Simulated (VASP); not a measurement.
Wanted: the native input for a VASP 6.6.1 run.

```
Task                   : single point
Functional             : PBE
Potentials or basis    : VASP PAW PBE potentials, release 64 (Co, Pd, O)
Cutoff                 : 520 eV
k mesh                 : 12 × 12 × 2
Occupations            : gaussian, width 0.1 eV
Spin                   : no spin polarisation
Hubbard terms          : Co d U = 3.32 eV
Dipole correction      : no
Further INCAR settings : ALGO = Normal; EDIFF = 1e-06; NBANDS = 58
```

The structure of CoPdO2 lies in POSCAR:

```
CoPdO2
1.0
    2.7515237444      0.0000000000      0.0000000000
   -1.3757618722      2.3828894618      0.0000000000
    0.0000000000      0.0000000000     18.1842370059
Co Pd O
3 3 6
Direct
    0.6666666667      0.3333333333      0.8333333333
    0.3333333333      0.6666666667      0.1666666667
    0.0000000000      0.0000000000      0.5000000000
    0.0000000000      0.0000000000      0.0000000000
    0.6666666667      0.3333333333      0.3333333333
    0.3333333333      0.6666666667      0.6666666667
    0.3333333333      0.6666666667      0.7772580278
    0.0000000000      0.0000000000      0.8894086388
    0.0000000000      0.0000000000      0.1105913612
    0.6666666667      0.3333333333      0.2227419722
    0.6666666667      0.3333333333      0.4439246945
    0.3333333333      0.6666666667      0.5560753055
```

This cell differs from its parent crystal: biaxial strain in the a-b plane: -4.0 %, then relaxed in part.

These files were run (other wordings do the same):

INCAR

```
SYSTEM = CoPdO2
ALGO     = Normal         ! electronic algorithm
EDIFF    = 1E-6           ! SCF threshold, eV
ENCUT    = 520            ! plane-wave cutoff, eV
GGA      = PE             ! functional
ISIF     = 2              ! what is computed and relaxed
ISMEAR   = 0              ! smearing method
LASPH    = .True.         ! aspherical terms in the spheres
LCHARG   = .False.        ! write CHGCAR
LDAU     = .True.         ! DFT+U
LDAUJ    = 0 0 0        
LDAUL    = 2 -1 -1        ! shell
LDAUPRINT= 1            
LDAUTYPE = 2            
LDAUU    = 3.32 0 0       ! U, eV
LMAXMIX  = 4              ! l up to which the mixer works
LREAL    = .False.        ! projectors in reciprocal space
LWAVE    = .False.        ! write WAVECAR
NBANDS   = 58             ! bands
NELM     = 150            ! most SCF steps
PREC     = Accurate       ! precision mode
SIGMA    = 0.1            ! smearing width, eV
```

KPOINTS

```
k-points
0
Gamma
  12 12 2
  0 0 0
```

Potentials or basis: VASP PAW PBE potentials, release 64 (Co, Pd, O).

Command:

```sh
$ cat potpaw_PBE.64/Co/POTCAR potpaw_PBE.64/Pd/POTCAR potpaw_PBE.64/O/POTCAR > POTCAR
$ mpirun -np 1 vasp_std > vasp.out
```

Results of the run:

The pressure is 9.7 GPa and the largest force is 0.107 eV/Å. The band gap on the k mesh is zero (an odd number of electrons rules out a gap without spin polarisation).

Caveat: the cell differs from its parent crystal (biaxial strain in the a-b plane: -4.0 %, then relaxed in part); the stress differs along the axes, from -1 to 15 GPa; an odd number of electrons without spin polarisation forces a metal; a magnetic or distorted state may lie lower; the run has no spin polarisation; U without spin polarisation on a metal has little footing.

It took 7.2 min on 1 thread of Intel(R) Xeon(R) Platinum 8259CL CPU @ 2.50GHz (Skylake/Cascade Lake), on a shared host, peak memory 0.36 GiB.
